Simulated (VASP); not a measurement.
A run of VASP 6.6.1 is set up as follows.

The input INCAR:

```
SYSTEM = SiGe
PREC = Accurate ; ENCUT = 500
EDIFF = 1E-6 ; ISMEAR = 0
SIGMA = 0.02 ; LREAL = .FALSE.
LASPH = .TRUE. ; NELM = 120
ALGO = Normal ; ISIF = 2
LWAVE = .FALSE. ; LCHARG = .FALSE.
GGA = PS ; NBANDS = 26
GGA_COMPAT = .FALSE.
```

Contents of KPOINTS:

```
Automatic mesh
0
G
  10 10 6
  0 0 0
```

POSCAR

```
SiGe
1.0
    0.0000000000     -2.7722500000     -2.7722500000
    0.0000000000      2.7722500000     -2.7722500000
    5.5445000000      0.0000000000      0.0000000000
Ge Si
2 2
Direct
    0.5000000000      0.5000000000      0.5057043545
    0.5000000000      0.0000000000      0.2442956455
    0.0000000000      0.0000000000     -0.0053468680
    0.0000000000      0.5000000000      0.7553468680
```

Potentials or basis: VASP PAW PBE potentials, release 64 (Ge_d, Si).

Run with:

```bash
$ cat potpaw_PBE.64/Ge_d/POTCAR potpaw_PBE.64/Si/POTCAR > POTCAR
$ mpirun -np 1 vasp_std > vasp.out
```

Question: What does it give for the largest force?

Answer: 0.012 eV/Å.

Question: Predict the pressure.

Answer: -0.1 GPa.

Question: Predict the band gap on the k mesh.

Answer: 0.29 eV (least direct gap 0.49 eV).

Stress tensor (GPa, compression positive):
```
-0.13  0.00  0.00
 0.00 -0.08  0.08
 0.00  0.08 -0.08
```

Caveat: semilocal functionals underestimate gaps, and a narrow one can read as zero; the PAW data sets were made with another functional, which shifts forces and pressure a little. A k mesh can miss the band edges.

The PBEsol single point behind this (4 atoms in its input) took 5.7 min on one MPI rank of virtual AMD Turin. The host was shared, so the time is rough.
